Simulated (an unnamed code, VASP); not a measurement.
## SrNiPF in VASP and in the unnamed code

```
CELL_PARAMETERS angstrom
3.96857 0.00000 0.00000
0.00000 3.96857 0.00000
0.00000 0.00000 8.87062
ATOMIC_POSITIONS crystal
Sr 0.25000 0.25000 0.34240
Sr 0.75000 0.75000 0.65760
F 0.25000 0.75000 0.50000
F 0.75000 0.25000 0.50000
Ni 0.25000 0.75000 0.00000
Ni 0.75000 0.25000 0.00000
P 0.75000 0.75000 0.16420
P 0.25000 0.25000 0.83580
```

Alike in both runs: task single point; functional r2SCAN; k mesh 5 × 5 × 2; occupations methfessel-paxton of order 1, width 0.0536 eV; collinear spin.

```csv
,VASP,unnamed code
version,VASP 6.6.1,unnamed code
potentials or method,"VASP PAW PBE potentials, release 64 (Sr_sv, F, Ni, P), cutoff 520 eV",PAW plane waves
valence electrons in the cell,64,80
```

The unnamed code gave:

```
gap on the k mesh at the Fermi level (eV)                     : none
pressure (GPa)                                                : -6.3
traceless stress, the component that is largest in VASP (GPa) : -0.87
rms of the force components (eV/Å)                            : 0.740
net moment per atom (μB)                                      : 0.26
size of the moment on the site where the two differ most (μB) : 0.79
```

Task: Which values does VASP return?

Result: gap on the k mesh at the Fermi level (eV): none; pressure (GPa): -6.6; traceless stress, the component that is largest in VASP (GPa): -1.72; rms of the force components (eV/Å): 0.853; net moment per atom (μB): 0.00; size of the moment on the site where the two differ most (μB): 0.00.

The net moments are unlike, so the other rows may belong to different states. VASP's potentials were made for PBE, not for r2SCAN. Site moments also hang on the region over which each program counts them. Atom by atom the forces differ by 0.114 eV/Å (rms over components). A gap of «none» marks a metal or a gap that the smearing closes. VASP's potentials hold 64 valence electrons a cell and the unnamed code's 80, so a difference there can come from the potentials and not from the codes. The unnamed code's warnings: stability check not made.

Time and hardware:

- unnamed code: 36 s of wall time on 1 thread of an Intel Xeon 6975P-C (Granite Rapids), started by `dft run input.yaml --threads 1 --pin off --max-ram 2560MiB --backend cpu --events-out ev --progress --plain --runs-dir out`.

Each time is that of a single run on a host shared with other jobs, which can slow it. A run may also have computed things that aren't shown. The unnamed code was a development build.
